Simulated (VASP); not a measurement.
Li2S, 3 atoms in the cell. The typed cell holds 3 atoms: a = 4.023 Å, b = 4.023 Å, c = 4.023 Å, α = 60.00°, β = 60.00°, γ = 60.00°. 

- Program: VASP 6.6.1
- Task: single point
- Functional: r2SCAN
- Potentials or basis: VASP PAW PBE potentials, release 64 (Li_sv, S)
- Cutoff: 830 eV
- k mesh: 3 × 3 × 3
- Occupations: gaussian, width 0.01 eV
- Spin: no spin polarisation
- Dipole correction: no
- Further INCAR settings: ALGO = Normal; EDIFF = 1e-06; NBANDS = 13

Potentials or basis: VASP PAW PBE potentials, release 64 (Li_sv, S).

Command:

```bash
$ cat potpaw_PBE.64/Li_sv/POTCAR potpaw_PBE.64/S/POTCAR > POTCAR
$ cp INCAR.step1 INCAR
$ mpirun -np 1 vasp_std > vasp.out
$ cp INCAR.step2 INCAR
$ mpirun -np 1 vasp_std > vasp.out
```

Hardware: 1 thread of Intel(R) Xeon(R) Platinum 8488C (Sapphire Rapids) (shared host).

Problem. How long does it take, and how much memory?

Solution. Run time: 64 s on 1 thread of Intel(R) Xeon(R) Platinum 8488C (Sapphire Rapids), with other jobs on the host, peak memory 0.24 GiB. Counts: k points 14.
